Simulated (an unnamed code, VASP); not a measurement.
## One calculation of HfSi2O6, two programs

Contents of INCAR:

```
SYSTEM = HfSi2O6
PREC     = Accurate       ! precision mode
ENCUT    = 600            ! plane-wave cutoff, eV
EDIFF    = 1E-6           ! SCF threshold, eV
ISMEAR   = 0              ! smearing method
SIGMA    = 0.1            ! smearing width, eV
LREAL    = .FALSE.        ! projectors in reciprocal space
LASPH    = .TRUE.         ! aspherical terms in the spheres
NELM     = 100            ! most SCF steps
ALGO     = Normal         ! electronic algorithm
ISIF     = 3              ! what is computed and relaxed
LWAVE    = .FALSE.        ! write WAVECAR
LCHARG   = .FALSE.        ! write CHGCAR
GGA      = PE             ! functional
IBRION   = 2              ! ionic algorithm
NSW      = 90             ! ionic steps
EDIFFG   = -0.04          ! ionic threshold
```

KPOINTS

```
Automatic mesh
0
G
  6 6 6
  0 0 0
```

The input POSCAR:

```
HfSi2O6
1.0
   -1.8323734500      1.8323734500      7.7741021300
    1.8323734500     -1.8323734500      7.7741021300
    1.8323734500      1.8323734500     -7.7741021300
Hf Si O
1 2 6
Direct
    0.5000000000      0.5000000000      0.0000000000
    0.8333333300      0.8333333300      0.0000000000
    0.1666666700      0.1666666700      0.0000000000
    0.4166666700      0.9166666700      0.5000000000
    0.0833333300      0.5833333300      0.5000000000
    0.7500000000      0.2500000000      0.5000000000
    0.5833333300      0.0833333300      0.5000000000
    0.2500000000      0.7500000000      0.5000000000
    0.9166666700      0.4166666700      0.5000000000
```

Input for the unnamed code:

```yaml
crystal:
  lattice:
    - [-1.83237345, 1.83237345, 7.77410213]
    - [1.83237345, -1.83237345, 7.77410213]
    - [1.83237345, 1.83237345, -7.77410213]
  atoms:
    - { symbol: Hf, position: [0.5, 0.5, 0.0] }
    - { symbol: Si, position: [0.83333333, 0.83333333, 0.0] }
    - { symbol: Si, position: [0.16666667, 0.16666667, 0.0] }
    - { symbol: O, position: [0.41666667, 0.91666667, 0.5] }
    - { symbol: O, position: [0.08333333, 0.58333333, 0.5] }
    - { symbol: O, position: [0.75, 0.25, 0.5] }
    - { symbol: O, position: [0.58333333, 0.08333333, 0.5] }
    - { symbol: O, position: [0.25, 0.75, 0.5] }
    - { symbol: O, position: [0.91666667, 0.41666667, 0.5] }
basis:
  ecutwfc: 420
kpoints:
  mp_grid: { grid: [6, 6, 6] }
hamiltonian:
  xc: pbe
scf:
  occupations: { method: gaussian, width: 0.1 }
  lower_state_search: "off"
output:
  forces: true
  stress: true
  eigenvalues: true
relax:
  adjacent_minimum: "off"
  f_tol: 0.04
  max_steps: 70
  cell: { stress_tol: 0.4 }
```

Alike in both runs: task relaxation of cell and atoms; functional PBE; k mesh 6 × 6 × 6; occupations gaussian, width 0.1 eV; no spin polarisation.

```csv
,VASP,unnamed code
version,VASP 6.6.1,unnamed code
potentials or method,"VASP PAW PBE potentials, release 64 (Hf_pv, Si, O), cutoff 600 eV","scalar-relativistic, plane waves, PAW"
valence electrons in the cell,54,70
```

VASP gave:

| Property | Result |
| --- | --- |
| gap on the k mesh at the Fermi level, each at its own relaxed structure (eV) | 0.45 |
| relaxed volume (Å³/atom) | 9.07 |
| relaxed length of the cell vector where the two differ most in proportion (Å) | 7.592 |

Q: What did the unnamed code give for the same quantities?

A: gap on the k mesh at the Fermi level, each at its own relaxed structure (eV): 0.38; relaxed volume (Å³/atom): 9.13; relaxed length of the cell vector where the two differ most in proportion (Å): 7.617.

VASP's potentials hold 54 valence electrons a cell and the unnamed code's 70, so a difference there can come from the potentials and not from the codes.

Neither program's run includes spin-orbit coupling. Noted on VASP's run: the volume moved by over 15 %.

Cost of the runs:

- unnamed code: 144 s of wall time on 1 thread of an Intel Xeon at 2.5 GHz (Skylake/Cascade Lake), started by `dft run input.yaml --threads 1 --pin off --max-ram 2560MiB --backend cpu --events-out ev --progress --plain --runs-dir out`.

Each time is that of a single run on a shared host, so it is rough. The unnamed code's time covers its whole relaxation, of 9 steps. The unnamed code was a development build.
